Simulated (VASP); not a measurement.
A run of VASP 6.6.1 is set up as follows.

Contents of INCAR:

```
PREC     = Accurate       # precision mode
ENCUT    = 520            # plane-wave cutoff, eV
EDIFF    = 1E-7           # SCF threshold, eV
ISMEAR   = 0              # smearing method
SIGMA    = 0.01           # smearing width, eV
LREAL    = False          # projectors in reciprocal space
LASPH    = True           # aspherical terms in the spheres
NELM     = 60             # most SCF steps
ALGO     = Normal         # electronic algorithm
ISIF     = 2              # what is computed and relaxed
LWAVE    = False          # write WAVECAR
LCHARG   = False          # write CHGCAR
NBANDS   = 36             # bands
```

Contents of KPOINTS:

```
Automatic mesh
0
Gamma
  18 18 2
```

The input POSCAR:

```
C
1.0
    2.4448076995      0.0000000000      0.0000000000
   -1.2224038498      2.1172655752      0.0000000000
    0.0000000000      0.0000000000     20.7271082460
C
12
Direct
    0.0000000000      0.0000000000      0.9196873279
    0.3333333333      0.6666666667      0.9196612247
    0.0000000000      0.0000000000      0.7470054420
    0.3333333333      0.6666666667      0.7469793388
    0.6666666667      0.3333333333      0.2530206612
    0.0000000000      0.0000000000      0.2529945580
    0.6666666667      0.3333333333      0.0803387753
    0.0000000000      0.0000000000      0.0803126721
    0.3333333333      0.6666666667      0.5863539946
    0.6666666667      0.3333333333      0.5863278913
    0.3333333333      0.6666666667      0.4136721087
    0.6666666667      0.3333333333      0.4136460054
```

Potentials or basis: VASP PAW LDA potentials, release 64 (C).

The run is started by

```console
$ cat potpaw_LDA.64/C/POTCAR > POTCAR
$ mpirun -np 1 vasp_std > vasp.out
```

Question: Predict the pressure.

Answer: 0.8 GPa.

Stress tensor (GPa, compression positive):
```
 1.23  0.00  0.00
 0.00  1.23  0.00
 0.00  0.00 -0.17
```

Run time: the LDA single point behind this (12 atoms in its input) needed 10 min of wall time on one MPI rank of Intel Xeon 8259CL. The host was shared with other jobs.
